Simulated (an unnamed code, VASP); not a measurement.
**ZnCu2SnS4 in VASP and in the unnamed code**

File POSCAR:

```
ZnCu2SnS4
1.0
   -2.6517228542      2.6517228542      5.3008246518
    2.6517228542     -2.6517228542      5.3008246518
    2.6517228542      2.6517228542     -5.3008246518
Cu Zn Sn S
2 1 1 4
Direct
    0.0000000000      0.0000000000      0.0000000000
    0.7500000000      0.2500000000      0.5000000000
    0.2500000000      0.7500000000      0.5000000000
    0.5000000000      0.5000000000      0.0000000000
    0.1065752453      0.6286969754      0.9935355563
    0.3713030246      0.3648385809      0.4778782699
    0.6351614191      0.1130396890      0.0064644437
    0.8869603110      0.8934247547      0.5221217301
```

The input INCAR.step1:

```
SYSTEM = ZnCu2SnS4
PREC = Accurate ; ENCUT = 520
ISMEAR = 0 ; SIGMA = 0.01
LREAL = .FALSE. ; LASPH = .TRUE.
NELM = 80 ; NBANDS = 46
GGA = PE ; ALGO = Normal
EDIFF = 1E-4 ; LWAVE = .TRUE.
LCHARG = .FALSE.
```

Contents of INCAR.step2:

```
SYSTEM = ZnCu2SnS4
PREC = Accurate ; ENCUT = 520
EDIFF = 1E-6 ; ISMEAR = 0
SIGMA = 0.01 ; LREAL = .FALSE.
LASPH = .TRUE. ; NELM = 80
ALGO = Normal ; ISIF = 2
LWAVE = .FALSE. ; LCHARG = .FALSE.
METAGGA = R2SCAN ; LMIXTAU = .TRUE.
NBANDS = 46 ; ISTART = 1
```

Contents of KPOINTS:

```
Automatic mesh
0
G
  6 6 6
  0 0 0
```

Input for the unnamed code:

```yaml
crystal:
  lattice:
    - [-2.6517228542, 2.6517228542, 5.3008246518]
    - [2.6517228542, -2.6517228542, 5.3008246518]
    - [2.6517228542, 2.6517228542, -5.3008246518]
  atoms:
    - { symbol: Cu, position: [0.0, 0.0, 0.0] }
    - { symbol: Cu, position: [0.75, 0.25, 0.5] }
    - { symbol: Zn, position: [0.25, 0.75, 0.5] }
    - { symbol: Sn, position: [0.5, 0.5, 0.0] }
    - { symbol: S, position: [0.1065752453, 0.6286969754, 0.9935355563] }
    - { symbol: S, position: [0.3713030246, 0.3648385809, 0.4778782699] }
    - { symbol: S, position: [0.6351614191, 0.113039689, 0.0064644437] }
    - { symbol: S, position: [0.886960311, 0.8934247547, 0.5221217301] }
kpoints:
  mp_grid: { grid: [6, 6, 6] }
hamiltonian:
  xc: r2scan
scf:
  occupations: { method: fixed }
  n_extra_bands: 6
output:
  forces: true
  stress: true
  eigenvalues: true
```

Alike in both runs: task single point; functional r2SCAN; k mesh 6 × 6 × 6; no spin polarisation.

```csv
,VASP,unnamed code
version,VASP 6.6.1,unnamed code
potentials or method,"VASP PAW PBE potentials, release 64 (Cu, Zn, Sn_d, S)","plane waves, PAW"
plane-wave cutoff (eV),520,500
occupations,"gaussian, width 0.01 eV",fixed
valence electrons in the cell,72,88
```

|  | VASP | unnamed code | unnamed code less VASP |
| --- | --- | --- | --- |
| gap on the k mesh at the Fermi level (eV) | 0.76 | 0.74 | -0.027 |
| pressure (GPa) | 5.7 | 5.7 | +0.04 |
| rms of the force components (eV/Å) | 0.070 | 0.078 | +0.0078 |

VASP's potentials were made for PBE, not for r2SCAN. Atom by atom the forces differ by 0.008 eV/Å (rms over components). VASP's potentials hold 72 valence electrons a cell and the unnamed code's 88, so a difference there can come from the potentials and not from the codes.

Run times:

|  | VASP | unnamed code |
| --- | --- | --- |
| wall time | not given | 28 s |
| run on | 1 core | 2 threads |
| processor | Intel Xeon 8259CL | Arm Neoverse V2 |
| launch command | `mpirun -np 1 vasp_std > vasp.out` | `dft run input.yaml --threads 2 --pin off --max-ram 3686MiB --backend cpu --events-out ev --progress --plain --runs-dir out` |

Each time is that of a single run on a host shared with other jobs, which can slow it. A run may also have computed things that aren't shown. The unnamed code was a development build.
